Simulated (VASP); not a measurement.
# BaTe (Fm-3m) in VASP: a series of runs, part 2 of 2

VASP 6.6.1.

### Step 3. Elastic constants, PBEsol

This run uses another cell than the first one, of 34.23 Å³/atom.

File INCAR:

```
SYSTEM = BaTe
PREC = Accurate
ENCUT = 600
EDIFF = 1E-8
ISMEAR = 0
SIGMA = 0.01
LREAL = .False.
LASPH = .True.
NELM = 100
ALGO = Normal
ISIF = 3
LWAVE = .False.
LCHARG = .True.
GGA = PS
NBANDS = 15
IBRION = 6
NFREE = 2
POTIM = 0.015
NSW = 1
```

File KPOINTS:

```
regular mesh
0
Gamma
  6 6 6
  0 0 0
```

File POSCAR:

```
BaTe
1.0
    0.0000000000      3.2468371053      3.2468371053
    3.2468371053      0.0000000000      3.2468371053
    3.2468371053      3.2468371053      0.0000000000
Ba Te
1 1
Direct
    0.0000000000      0.0000000000      0.0000000000
    0.5000000000      0.5000000000      0.5000000000
```

Potentials or basis: VASP PAW PBE potentials, release 64 (Ba_sv, Te).

The run is started by

```console
> cat potpaw_PBE.64/Ba_sv/POTCAR potpaw_PBE.64/Te/POTCAR > POTCAR
> mpirun -np 1 vasp_std > vasp.out
```

OUTCAR:

```text
SYSTEM = BaTe
   PREC = Accurate
   ENCUT = 600
   EDIFF = 1E-8
   ISMEAR = 0
   LREAL = .False.
   LASPH = .True.
   NELM = 100
   ISIF = 3
   GGA = PS
   IBRION = 6
   NFREE = 2
   POTIM = 0.015
   NSW = 1

 ion  position               nearest neighbor table
   1  0.000  0.000  0.000-   2 3.25   2 3.25   2 3.25   2 3.25   2 3.25   2 3.25
   2  0.500  0.500  0.500-   1 3.25   1 3.25   1 3.25   1 3.25   1 3.25   1 3.25

  LATTYP: Found a face centered cubic cell.
 ALAT       =     6.4936742106

  Lattice vectors:

 A1 = (   0.0000000000,   3.2468371053,   3.2468371053)
 A2 = (   3.2468371053,   0.0000000000,   3.2468371053)
 A3 = (   3.2468371053,   3.2468371053,   0.0000000000)

Analysis of symmetry for initial positions (statically):
=====================================================================
 Subroutine PRICEL returns:
 Original cell was already a primitive cell.

 Routine SETGRP: Setting up the symmetry group for a
 face centered cubic supercell.

 Subroutine GETGRP returns: Found 48 space group operations
 (whereof 48 operations were pure point group operations)
 out of a pool of 48 trial point group operations.

The static configuration has the point symmetry O_h .

Analysis of symmetry for dynamics (positions and initial velocities):
=====================================================================
 Subroutine PRICEL returns:
 Original cell was already a primitive cell.

 Routine SETGRP: Setting up the symmetry group for a
 face centered cubic supercell.

 Subroutine GETGRP returns: Found 48 space group operations
 (whereof 48 operations were pure point group operations)
 out of a pool of 48 trial point group operations.

The dynamic configuration has the point symmetry O_h .

 Subroutine INISYM returns: Found 48 space group operations
 (whereof 48 operations are pure point group operations),
 and found     1 'primitive' translations

----------------------------------------------------------------------------------------

                                     Primitive cell

  volume of cell :      68.4560

  direct lattice vectors                    reciprocal lattice vectors
     0.000000000  3.246837105  3.246837105    -0.153996023  0.153996023  0.153996023
     3.246837105  0.000000000  3.246837105     0.153996023 -0.153996023  0.153996023
     3.246837105  3.246837105  0.000000000     0.153996023  0.153996023 -0.153996023

  length of vectors
     4.591721069  4.591721069  4.591721069     0.266728935  0.266728935  0.266728935

  position of ions in fractional coordinates (direct lattice)
     0.000000000  0.000000000  0.000000000
     0.500000000  0.500000000  0.500000000

  ion indices of the primitive-cell ions
   primitive index   ion index
[... 299 lines left out ...]
 Free energy of the ion-electron system (eV)
  ---------------------------------------------------
  ext. energy  EPLUGINS =         0.00000000
  ---------------------------------------------------
  free energy    TOTEN  =        -8.74227012 eV

  energy without entropy =       -8.74227012  energy(sigma->0) =       -8.74227012

 E-fermi :   3.8879     XC(G=0):  -9.3497

 val. band max:        3.7887471778   @ k =   0.0000   0.0000   0.0000
 cond. band min:       4.5605753344   @ k =   0.0000   0.5000   0.5000
 fundamental gap:      0.7718281566
 Fermi energy:         3.8878909559

 k-point     1 :       0.0000    0.0000    0.0000
  band No.  band energies     occupation
      1     -22.7393      2.00000
      2      -7.9359      2.00000
      3      -7.9355      2.00000
      4      -7.9355      2.00000
      5      -6.3766      2.00000
      6       3.7885      2.00000
      7       3.7885      2.00000
      8       3.7887      2.00000
      9       6.3774      0.00000
     10       6.3781      0.00000
     11       6.3781      0.00000
     12       7.3040      0.00000
     13       7.3051      0.00000
     14       7.5174      0.00000
[... 401 lines left out ...]
      2      -8.6774      2.00000
      3      -8.3142      2.00000
      4      -8.0300      2.00000
      5      -5.3376      2.00000
      6       1.6980      2.00000
      7       2.4636      2.00000
      8       2.6764      2.00000
      9       6.8056      0.00000
     10       8.6641      0.00000
     11       8.8145      0.00000
     12       9.4440      0.00000
     13      11.1436      0.00000
     14      11.5711      0.00000
     15      12.7692      0.00000

 [... further k-points ...]

------------------------ aborting loop because EDIFF is reached ----------------------------------------

  FORCE on cell =-STRESS in cart. coord.  units (eV):
  Direction    XX          YY          ZZ          XY          YZ          ZX
  --------------------------------------------------------------------------------------
  -------------------------------------------------------------------------------------
  Total        4.6000577      4.5921262      4.5921262     -0.0000000      0.0000000      0.0000000
  in kB      107.6619813    107.4763488    107.4763488     -0.0000000      0.0000000      0.0000000
  external PRESSURE =     107.5382263 kB  Pullay stress =       0.0000000 kB
[... 17 lines left out ...]
  FREE ENERGIE OF THE ION-ELECTRON SYSTEM (eV)
  ---------------------------------------------------
  free  energy   TOTEN  =        -8.7422701206 eV

  energy  without entropy=       -8.7422701206  energy(sigma->0) =       -8.74227012

 INTERNAL STRAIN TENSORS FROM STRAINED CELLS
 ============================================

 INTERNAL STRAIN TENSOR FOR ION    1 for displacements in x,y,z  (eV/Angst):
          X           Y           Z          XY          YZ          ZX
  --------------------------------------------------------------------------------
  x     0.00000     0.00000     0.00000    -0.00000     0.00000     0.00000
  y    -0.00000     0.00000    -0.00000    -0.00000     0.00000     0.00000
  z     0.00000    -0.00000    -0.00000    -0.00000    -0.00000     0.00000

 INTERNAL STRAIN TENSORS FROM DISPLACED ATOMS
 ============================================

 INTERNAL STRAIN TENSOR FOR ION    1 for displacements in x,y,z  (eV/Angst):
          X           Y           Z          XY          YZ          ZX
  --------------------------------------------------------------------------------
  x     0.00000     0.00000     0.00000     0.00000     0.00000     0.00000
  y     0.00000     0.00000     0.00000     0.00000     0.00000     0.00000
  z     0.00000     0.00000     0.00000     0.00000     0.00000     0.00000

 INTERNAL STRAIN TENSOR FOR ION    2 for displacements in x,y,z  (eV/Angst):
          X           Y           Z          XY          YZ          ZX
  --------------------------------------------------------------------------------
  x     0.00000     0.00000     0.00000     0.00000     0.00000     0.00000
  y     0.00000     0.00000     0.00000     0.00000     0.00000     0.00000
  z     0.00000     0.00000     0.00000     0.00000     0.00000     0.00000

 Eigenvectors and eigenvalues of the dynamical matrix
 ----------------------------------------------------

   1 f  =    4.108071 THz    25.811771 2PiTHz  137.030498 cm-1    16.989609 meV
             X         Y         Z           dx          dy          dz
      0.000000  0.000000  0.000000     0.693754   -0.000000   -0.000000
      3.246837  3.246837  3.246837    -0.720212   -0.000000   -0.000000
[... 21 lines left out ...]
   6 f/i=    0.001428 THz     0.008975 2PiTHz    0.047649 cm-1     0.005908 meV
             X         Y         Z           dx          dy          dz
      0.000000  0.000000  0.000000    -0.025485   -0.340326   -0.634219
      3.246837  3.246837  3.246837    -0.024549   -0.327824   -0.610920

--------------------------------------------------------------------------------------------------------

 ELASTIC MODULI CONTR FROM IONIC RELAXATION (kBar)
 Direction    XX          YY          ZZ          XY          YZ          ZX
 --------------------------------------------------------------------------------
 XX           0.0000      0.0000      0.0000      0.0000      0.0000      0.0000
 YY           0.0000      0.0000      0.0000      0.0000      0.0000      0.0000
 ZZ           0.0000      0.0000      0.0000      0.0000      0.0000      0.0000
 XY           0.0000      0.0000      0.0000      0.0000      0.0000      0.0000
 YZ           0.0000      0.0000      0.0000      0.0000      0.0000      0.0000
 ZX           0.0000      0.0000      0.0000      0.0000      0.0000      0.0000
 --------------------------------------------------------------------------------

 TOTAL ELASTIC MODULI (kBar)
 Direction    XX          YY          ZZ          XY          YZ          ZX
 --------------------------------------------------------------------------------
 XX        1810.6997     49.4293     49.4293      0.0000      0.0000      0.0000
 YY          49.4293   1810.6997     49.4293      0.0000     -0.0000      0.0000
 ZZ          49.4293     49.4293   1810.6997      0.0000      0.0000      0.0000
 XY           0.0000      0.0000      0.0000     56.9854     -0.0000      0.0000
 YZ           0.0000     -0.0000      0.0000     -0.0000     56.9854      0.0000
 ZX           0.0000      0.0000      0.0000      0.0000      0.0000     56.9854
 --------------------------------------------------------------------------------
```

It took 4.8 min on 1 thread of Intel Xeon 6975P-C (Granite Rapids), shared host; peak memory 0.35 GiB.

Results:

```yaml
Elastic_constants_C11_C12_C44: 192, 16, 6 GPa
Voigt_bulk_modulus: 74 GPa
Highest_phonon_frequency_at_Γ_LO-TO_splitting_left_out: 137 cm⁻¹
```

Phonon frequencies in cm⁻¹ (negative: imaginary):
```tsv
q point	frequencies
(0.000, 0.000, 0.000)	0 0 0 137 137 137
```

Elastic tensor in Voigt notation (GPa, in the Cartesian axes of the cell as first typed):
```
192  16  16   0   0   0
 16 192  16   0   0   0
 16  16 192   0   0   0
  0   0   0   6   0   0
  0   0   0   0   6   0
  0   0   0   0   0   6
```

Clamped-ion elastic tensor (GPa):
```
192  16  16   0   0   0
 16 192  16   0   0   0
 16  16 192   0   0   0
  0   0   0   6   0   0
  0   0   0   0   6   0
  0   0   0   0   0   6
```

On the elastic constants: the cell is under a pressure of 10.8 GPa, the mean of the first three numbers on OUTCAR's first "in kB" line. That line isn't among those quoted here. By the convention of its IBRION = 6 tables, VASP leaves the pressure out of the nine constants of the upper-left block (C11, C12, …, C33). The slopes of stress against strain, which give the moduli and decide stability, include it. So 10.8 GPa was added to those nine, and the others, such as C44, are unchanged. That makes C11 192 GPa in place of 181, and the Voigt bulk modulus 74 GPa in place of 64. The table in the OUTCAR excerpt is as VASP printed it.

Caveat: the cell is under stress, which shifts elastic constants; the PAW data sets were made with another functional, which shifts forces and pressure a little; spin-orbit coupling is left out, which moves the levels of the heavy elements.

### Step 4. Elastic constants, PBEsol

This run uses another cell than the first one, of 35.82 Å³/atom.

File INCAR:

```
SYSTEM = BaTe
PREC = Accurate
ENCUT = 600
EDIFF = 1E-8
ISMEAR = 0
SIGMA = 0.01
LREAL = .FALSE.
LASPH = .TRUE.
NELM = 60
ALGO = Normal
ISIF = 3
LWAVE = .FALSE.
LCHARG = .FALSE.
GGA = PS
IBRION = 6
NFREE = 2
POTIM = 0.015
NSW = 1
```

File KPOINTS:

```
regular mesh
0
G
  6 6 6
  0 0 0
```

File POSCAR:

```
BaTe
1.0
    0.0000000000      3.2963438399      3.2963438399
    3.2963438399      0.0000000000      3.2963438399
    3.2963438399      3.2963438399      0.0000000000
Ba Te
1 1
Direct
    0.0000000000      0.0000000000      0.0000000000
    0.5000000000      0.5000000000      0.5000000000
```

Potentials or basis: VASP PAW PBE potentials, release 64 (Ba_sv, Te).

The run is started by

```console
> cat potpaw_PBE.64/Ba_sv/POTCAR potpaw_PBE.64/Te/POTCAR > POTCAR
> mpirun -np 1 vasp_std > vasp.out
```

OUTCAR:

```text
SYSTEM = BaTe
   PREC = Accurate
   ENCUT = 600
   EDIFF = 1E-8
   ISMEAR = 0
   LREAL = .FALSE.
   LASPH = .TRUE.
   NELM = 60
   ISIF = 3
   GGA = PS
   IBRION = 6
   NFREE = 2
   POTIM = 0.015
   NSW = 1

 ion  position               nearest neighbor table
   1  0.000  0.000  0.000-   2 3.30   2 3.30   2 3.30   2 3.30   2 3.30   2 3.30
[... 803 lines left out ...]
      0.000000  0.000000  0.000000     0.689109   -0.048009   -0.067575
      3.296344  3.296344  3.296344    -0.714749    0.049795    0.070089
[... 21 lines left out ...]
   6 f/i=    0.000387 THz     0.002431 2PiTHz    0.012905 cm-1     0.001600 meV
             X         Y         Z           dx          dy          dz
      0.000000  0.000000  0.000000    -0.065604   -0.313183   -0.644880
      3.296344  3.296344  3.296344    -0.063251   -0.301949   -0.621746

--------------------------------------------------------------------------------------------------------

 ELASTIC MODULI CONTR FROM IONIC RELAXATION (kBar)
 Direction    XX          YY          ZZ          XY          YZ          ZX
 --------------------------------------------------------------------------------
 XX           0.0000      0.0000      0.0000      0.0000      0.0000      0.0000
 YY           0.0000      0.0000      0.0000      0.0000      0.0000      0.0000
 ZZ           0.0000      0.0000      0.0000      0.0000      0.0000      0.0000
 XY           0.0000      0.0000      0.0000      0.0000      0.0000      0.0000
 YZ           0.0000      0.0000      0.0000      0.0000      0.0000      0.0000
 ZX           0.0000      0.0000      0.0000      0.0000      0.0000      0.0000
 --------------------------------------------------------------------------------

 TOTAL ELASTIC MODULI (kBar)
 Direction    XX          YY          ZZ          XY          YZ          ZX
 --------------------------------------------------------------------------------
 XX        1532.9789     61.7468     61.7468     -0.0000      0.0000     -0.0000
 YY          61.7468   1532.9789     61.7468     -0.0000      0.0000      0.0000
 ZZ          61.7468     61.7468   1532.9789      0.0000      0.0000     -0.0000
 XY          -0.0000     -0.0000      0.0000     74.5480     -0.0000      0.0000
 YZ           0.0000      0.0000      0.0000     -0.0000     74.5480      0.0000
 ZX          -0.0000      0.0000     -0.0000      0.0000      0.0000     74.5480
 --------------------------------------------------------------------------------
```

stdout:

```text
POSCAR found type information on POSCAR BaTe
 POSCAR found :  2 types and       2 ions
 scaLAPACK will be used
 -----------------------------------------------------------------------------
|                                                                             |
|                                                                             |
|     You enforced a specific xc type in the INCAR file but a different       |
|     I HOPE YOU KNOW WHAT YOU ARE DOING!                                     |
|                                                                             |
[... 33 lines left out ...]
 Finite differences progress:
 bond charge predicted
 Finite differences progress:
 bond charge predicted
 Finite differences progress:
 bond charge predicted
 Finite differences progress:
 bond charge predicted
 Finite differences progress:
 bond charge predicted
 Finite differences progress:
```

Wall time 4.2 min (1 thread of Intel Xeon 6975P-C (Granite Rapids), shared host); peak memory 0.33 GiB.

Results:

```
Elastic constants C11, C12, C44                         : 161, 14, 7 GPa
Voigt bulk modulus                                      : 63 GPa
Highest phonon frequency at Γ, LO-TO splitting left out : 129 cm⁻¹
```

Phonon frequencies in cm⁻¹ (negative: imaginary):
| q point | frequencies |
| --- | --- |
| (0.000, 0.000, 0.000) | 0 0 0 129 129 129 |

Elastic tensor in Voigt notation (GPa, in the Cartesian axes of the cell as first typed):
```
161  14  14   0   0   0
 14 161  14   0   0   0
 14  14 161   0   0   0
  0   0   0   7   0   0
  0   0   0   0   7   0
  0   0   0   0   0   7
```

Clamped-ion elastic tensor (GPa):
```
161  14  14   0   0   0
 14 161  14   0   0   0
 14  14 161   0   0   0
  0   0   0   7   0   0
  0   0   0   0   7   0
  0   0   0   0   0   7
```

On the elastic constants: here the cell is under a pressure of 7.6 GPa, so 7.6 GPa was added to the nine constants of the upper-left block (C11, C12, …, C33). That makes C11 161 GPa in place of 153, and the Voigt bulk modulus 63 GPa in place of 55. The table in the OUTCAR excerpt is as VASP printed it.

Caveat: the cell is under stress, which shifts elastic constants; the PAW data sets were made with another functional, which shifts forces and pressure a little; spin-orbit coupling is left out, which moves the levels of the heavy elements.

### Step 5. Elastic constants, PBEsol

This run uses another cell than the first one, of 37.85 Å³/atom.

File INCAR:

```
ALGO = Normal
EDIFF = 1E-8
ENCUT = 600
GGA = PS
IBRION = 6
ISIF = 3
ISMEAR = 0
LASPH = T
LCHARG = F
LREAL = F
LWAVE = F
NELM = 80
NFREE = 2
NSW = 1
POTIM = 0.015
PREC = Accurate
SIGMA = 0.01
```

File KPOINTS:

```
k-points
0
Gamma
  6 6 6
```

File POSCAR:

```
BaTe
1.0
    0.0000000000      3.3575363842      3.3575363842
    3.3575363842      0.0000000000      3.3575363842
    3.3575363842      3.3575363842      0.0000000000
Ba Te
1 1
Direct
    0.0000000000      0.0000000000      0.0000000000
    0.5000000000      0.5000000000      0.5000000000
```

The run is started by

```console
> cat potpaw_PBE.64/Ba_sv/POTCAR potpaw_PBE.64/Te/POTCAR > POTCAR
> mpirun -np 1 vasp_std > vasp.out
```

Wall time 4.1 min (1 thread of Intel Xeon 6975P-C (Granite Rapids), shared host); peak memory 0.34 GiB.

The run converged. Its results:

```
Elastic constants C11, C12, C44                         : 129, 12, 9 GPa
Voigt bulk modulus                                      : 51 GPa
Highest phonon frequency at Γ, LO-TO splitting left out : 118 cm⁻¹
```

Phonon frequencies in cm⁻¹ (negative: imaginary):
| q point | frequencies |
| --- | --- |
| (0.000, 0.000, 0.000) | 0 0 0 118 118 118 |

Elastic tensor in Voigt notation (GPa, in the Cartesian axes of the cell as first typed):
```
129  12  12   0   0   0
 12 129  12   0   0   0
 12  12 129   0   0   0
  0   0   0   9   0   0
  0   0   0   0   9   0
  0   0   0   0   0   9
```

Clamped-ion elastic tensor (GPa):
```
129  12  12   0   0   0
 12 129  12   0   0   0
 12  12 129   0   0   0
  0   0   0   9   0   0
  0   0   0   0   9   0
  0   0   0   0   0   9
```

On the elastic constants: here the cell is under a pressure of 4.5 GPa, so 4.5 GPa was added to the nine constants of the upper-left block (C11, C12, …, C33). That makes C11 129 GPa in place of 124, and the Voigt bulk modulus 51 GPa in place of 46.

Caveat: the cell is under stress, which shifts elastic constants; the PAW data sets were made with another functional, which shifts forces and pressure a little; spin-orbit coupling is left out, which moves the levels of the heavy elements.

### Step 6. Elastic constants, PBEsol

This run uses another cell than the first one, of 39.61 Å³/atom.

File INCAR:

```
PREC = Accurate ; ENCUT = 600
EDIFF = 1E-8 ; ISMEAR = 0
SIGMA = 0.01 ; LREAL = F
LASPH = T ; NELM = 80
ALGO = Normal ; ISIF = 3
LWAVE = F ; LCHARG = F
GGA = PS ; IBRION = 6
NFREE = 2 ; POTIM = 0.015
NSW = 1
```

File KPOINTS:

```
regular mesh
0
Gamma
  6 6 6
```

File POSCAR:

```
BaTe
1.0
    0.0000000000      3.4087365968      3.4087365968
    3.4087365968      0.0000000000      3.4087365968
    3.4087365968      3.4087365968      0.0000000000
Ba Te
1 1
Direct
    0.0000000000      0.0000000000      0.0000000000
    0.5000000000      0.5000000000      0.5000000000
```

Potentials or basis: VASP PAW PBE potentials, release 64 (Ba_sv, Te).

The run is started by

```console
> cat potpaw_PBE.64/Ba_sv/POTCAR potpaw_PBE.64/Te/POTCAR > POTCAR
> mpirun -np 1 vasp_std > vasp.out
```

It took 9.9 min on 1 thread of Oxide Virtual Turin-like, shared host; peak memory 0.31 GiB.

The run converged. Its results:

```
Elastic constants C11, C12, C44                         : 106, 10, 10 GPa
Voigt bulk modulus                                      : 42 GPa
Highest phonon frequency at Γ, LO-TO splitting left out : 109 cm⁻¹
```

Phonon frequencies in cm⁻¹ (negative: imaginary):
```
              q point        frequencies
(0.000, 0.000, 0.000)  0 0 0 109 109 109
```

Elastic tensor in Voigt notation (GPa, in the Cartesian axes of the cell as first typed):
```
106  10  10   0   0   0
 10 106  10   0   0   0
 10  10 106   0   0   0
  0   0   0  10   0   0
  0   0   0   0  10   0
  0   0   0   0   0  10
```

Clamped-ion elastic tensor (GPa):
```
106  10  10   0   0   0
 10 106  10   0   0   0
 10  10 106   0   0   0
  0   0   0  10   0   0
  0   0   0   0  10   0
  0   0   0   0   0  10
```

On the elastic constants: here the cell is under a pressure of 2.4 GPa, so 2.4 GPa was added to the nine constants of the upper-left block (C11, C12, …, C33). That makes C11 106 GPa in place of 104, and the Voigt bulk modulus 42 GPa in place of 40.

Caveat: the cell is under stress, which shifts elastic constants; the PAW data sets were made with another functional, which shifts forces and pressure a little; spin-orbit coupling is left out, which moves the levels of the heavy elements.
